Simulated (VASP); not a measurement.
Si12N16O (a cell with a defect) (O interstitial hop between voids), 29 atoms in the cell. The cell holds a defect, 29 atoms: a = 7.663 Å, b = 7.663 Å, c = 5.852 Å, α = 90.00°, β = 90.00°, γ = 120.00°. 

| Property | Result |
| --- | --- |
| Program | VASP 6.6.1 |
| Task | single point |
| Functional | PBE |
| Potentials or basis | VASP PAW PBE potentials, release 64 (Si, N, O) |
| Cutoff | 520 eV |
| k mesh | 1 × 1 × 1 |
| Occupations | fermi-dirac, width 0.01 eV |
| Spin | no spin polarisation |
| Dipole correction | no |
| Charge | -2 |
| Further INCAR settings | ALGO = Normal; EDIFF = 1e-06; NBANDS = 87; NELECT = 136.0 |

Potentials or basis: VASP PAW PBE potentials, release 64 (Si, N, O).

Launch:

```bash
$ cat potpaw_PBE.64/Si/POTCAR potpaw_PBE.64/N/POTCAR potpaw_PBE.64/O/POTCAR > POTCAR
$ mpirun -np 1 vasp_gam > vasp.out
```

Hardware: 1 thread of Intel Xeon 6975P-C (shared host).

Estimate the wall time of this run.

Run time: 58 s on 1 thread of Intel Xeon 6975P-C, with other jobs on the host, peak memory 0.4 GiB. Counts: scf iterations 17, k points 1.
